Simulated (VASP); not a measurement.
A run of VASP 6.6.1 is set up as follows.

POSCAR

```
BaB4
1.0
    0.0000000000      3.7717030000      0.0000000000
    3.7717030000      0.0000000000      0.0000000000
    1.8858520000      1.8858520000     -4.4706260000
B Ba
4 1
Direct
    0.7500000000      0.2500000000      0.5000000000
    0.2500000000      0.7500000000      0.5000000000
    0.3770000000      0.3770000000      0.2460000000
    0.6230000000      0.6230000000      0.7540000000
    0.0000000000      0.0000000000      0.0000000000
```

Contents of INCAR.step1:

```
SYSTEM = BaB4
PREC = Accurate ; ENCUT = 550
ISMEAR = 1 ; SIGMA = 0.0383
LREAL = .FALSE. ; LASPH = .TRUE.
NELM = 120 ; NBANDS = 19
GGA = PE ; ALGO = Normal
EDIFF = 1E-5 ; LWAVE = .TRUE.
LCHARG = .FALSE. ; GGA_COMPAT = .FALSE.
```

Contents of INCAR.step2:

```
SYSTEM = BaB4
PREC = Accurate ; ENCUT = 550
EDIFF = 1E-6 ; ISMEAR = 1
SIGMA = 0.0383 ; LREAL = .FALSE.
LASPH = .TRUE. ; NELM = 120
ALGO = Normal ; ISIF = 2
LWAVE = .FALSE. ; LCHARG = .TRUE.
METAGGA = R2SCAN ; LMIXTAU = .TRUE.
LELF = .TRUE. ; LVHAR = .TRUE.
NBANDS = 19 ; ISTART = 1
GGA_COMPAT = .FALSE.
```

File KPOINTS:

```
regular mesh
0
G
  7 7 7
  0 0 0
```

Potentials or basis: VASP PAW PBE potentials, release 64 (B, Ba_sv).

Command:

```sh
$ cat potpaw_PBE.64/B/POTCAR potpaw_PBE.64/Ba_sv/POTCAR > POTCAR
$ cp INCAR.step1 INCAR
$ mpirun -np 1 vasp_std > vasp.out
$ cp INCAR.step2 INCAR
$ mpirun -np 1 vasp_std > vasp.out
```

Task: Predict the largest force.

Result: 1.687 eV/Å.

Task: Estimate the pressure.

Result: -8.5 GPa.

Forces on the atoms (eV/Å):
```
B    0.000  0.000  0.000
B    0.000  0.000  0.000
B    0.000  0.000 -1.687
B    0.000  0.000  1.687
Ba   0.000  0.000  0.000
```

Caveat: the cell stands under tension; the PAW data sets were made with another functional, which shifts forces and pressure a little.

Timing: the r2SCAN single point behind this (5 atoms in its input) took 5.4 min on one MPI rank of Intel Xeon (Emerald Rapids). The host was shared with other jobs, which can slow a run.
